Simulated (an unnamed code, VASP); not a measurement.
# LaGe2H2: VASP beside the unnamed code

```
Ge H La
1.0
     2.05408    3.55776    0.00000
    -2.05408    3.55776    0.00000
     0.00000    0.00000    6.70479
Ge H La
2 2 1
Direct
  0.33330 0.33340 0.27192
  0.66670 0.66660 0.72808
  0.33330 0.33340 0.63870
  0.66670 0.66660 0.36130
  0.00000 0.00000 0.00000
```

Alike in both runs: task single point; functional r2SCAN; k mesh 9 × 9 × 5; no spin polarisation.

|  | VASP | unnamed code |
| --- | --- | --- |
| version | VASP 6.6.1 | unnamed code |
| potentials or method | VASP PAW PBE potentials, release 64 (Ge_d, H, La) | PAW plane waves |
| plane-wave cutoff (eV) | 520 | 500 |
| occupations | fermi-dirac, width 0.1 eV | fermi-dirac |
| valence electrons in the cell | 41 | 41 |

```tsv
	VASP	unnamed code	unnamed code less VASP
pressure (GPa)	-1.9	-1.7	+0.12
traceless stress, the component that is largest in VASP (GPa)	-3.28	-3.28	0.000
rms of the force components (eV/Å)	0.569	0.571	+0.0016
```

VASP's potentials were made for PBE, not for r2SCAN. Atom by atom the forces differ by 0.002 eV/Å (rms over components). The unnamed code's warnings: structure snapped to symmetry.

Spin-orbit coupling is off throughout.
